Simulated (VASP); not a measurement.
The system is NiSb.

```
CELL_PARAMETERS angstrom
3.92800 0.00000 0.00000
-1.96400 3.40175 0.00000
0.00000 0.00000 5.12000
ATOMIC_POSITIONS crystal
Sb 0.66667 0.33333 0.75000
Sb 0.33333 0.66667 0.25000
Ni 0.00000 0.00000 0.50000
Ni 0.00000 0.00000 0.00000
```

```yaml
Program: VASP 6.6.1
Task: relaxation of cell and atoms
Functional: BLYP
Potentials_or_basis: VASP PAW PBE potentials, release 64 (Sb, Ni)
Cutoff: 600 eV
k_mesh: 6 × 6 × 4
Occupations: fermi-dirac, width 0.05 eV
Spin: collinear spin, ferromagnetic start
Starting_moments: "[0.0, 0.0, 1.0, 1.0] μB"
```

At the start: pressure 11.9 GPa; volume 17.10 Å³/atom.

Question: Where does the relaxation end?

Answer: Over 8 steps the energy falls by 64.4 meV/atom and the volume is 19.00 Å³/atom (+11.1 %); space group P6_3/mmc (No. 194, to 0.1 Å) before and after; moment 0.00 μB per cell.

The path:
```
step  energy change (eV)  largest force (eV/Å)  pressure (GPa)  volume (Å³)
   1              0.0000                0.0000           11.88        68.41
   2             -0.1526                0.0000           -5.37        81.76
   3             -0.2552                0.0000           -0.08        76.04
   4             -0.2552                0.0000            0.02        75.88
   5             -0.2568                0.0000            0.20        75.88
   6             -0.2575                0.0000            0.25        75.88
   7             -0.2573                0.0000           -0.26        76.25
   8             -0.2575                0.0000            0.00        75.99
```

Final structure:
```cif
data_structure
_symmetry_space_group_name_H-M 'P 1'
_symmetry_Int_Tables_number 1
_cell_length_a 4.0443
_cell_length_b 4.0443
_cell_length_c 5.3651
_cell_angle_alpha 90.000
_cell_angle_beta 90.000
_cell_angle_gamma 120.000
_cell_volume 75.99
loop_
_atom_site_label
_atom_site_type_symbol
_atom_site_fract_x
_atom_site_fract_y
_atom_site_fract_z
_atom_site_occupancy
Sb1 Sb 0.66667 0.33333 0.75000 1
Sb2 Sb 0.33333 0.66667 0.25000 1
Ni1 Ni 0.00000 0.00000 0.50000 1
Ni2 Ni 0.00000 0.00000 0.00000 1
```

Caveat: the moments typed at the start vanished in this run; the PAW data sets were made with another functional, which shifts forces and pressure a little.

The BLYP cell relaxation behind this (4 atoms in its input) took 5.9 min of wall time on one MPI rank of Intel Xeon Platinum 8559C (Emerald Rapids). The command was `mpirun -np 1 vasp_std > vasp.out`. The host was shared with other jobs.
